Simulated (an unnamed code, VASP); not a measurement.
# Two plane-wave programs on Be3ZnTe4

```
Be Zn Te
1.0
     4.08498    0.00000    0.00000
     0.00000    4.08498    0.00000
     0.00000    0.00000   11.65674
Be Zn Te
3 1 4
Direct
  0.00000 0.00000 0.00000
  0.50000 0.50000 0.23958
  0.50000 0.50000 0.76042
  0.00000 0.00000 0.50000
  0.50000 0.00000 0.11962
  0.00000 0.50000 0.35772
  0.50000 0.00000 0.64228
  0.00000 0.50000 0.88038
```

Alike in both runs: task single point; functional PBE; k mesh 4 × 4 × 2; occupations gaussian, width 0.1 eV; no spin polarisation.

|  | VASP | unnamed code |
| --- | --- | --- |
| version | VASP 6.6.1 | unnamed code |
| potentials or method | VASP PAW PBE potentials, release 64 (Be, Zn, Te) | scalar-relativistic, plane waves, PAW |
| plane-wave cutoff (eV) | 520 | 420 |
| valence electrons in the cell | 42 | 82 |

```csv
,VASP,unnamed code,unnamed code less VASP
gap on the k mesh at the Fermi level (eV),1.95,1.96,+0.011
least direct gap on the mesh (eV),1.96,1.97,+0.011
pressure (GPa),0.3,0.1,-0.12
"traceless stress, the component that is largest in VASP (GPa)",-0.37,-0.37,0.000
rms of the force components (eV/Å),0.008,0.008,-0.0002
```

Atom by atom the forces differ by 0.000 eV/Å (rms over components). VASP's potentials hold 42 valence electrons a cell and the unnamed code's 82, so a difference there can come from the potentials and not from the codes.

Neither program's run includes spin-orbit coupling.

Cost of the runs:

|  | VASP | unnamed code |
| --- | --- | --- |
| wall time | not given | 1.3 s |
| run on | 1 core | 4 threads |
| processor | Intel Xeon Platinum 8259CL (Skylake/Cascade Lake) | Intel Xeon 6975P-C (Granite Rapids) |
| launch command | `mpirun -np 1 vasp_std > vasp.out` | `dft run input.yaml --threads 4 --pin off --max-ram 8192MiB --backend cpu --events-out ev --progress --plain --runs-dir out` |

Each time is that of a single run on a shared host, so it is rough. A run may also have computed things that aren't shown. The unnamed code was a development build.
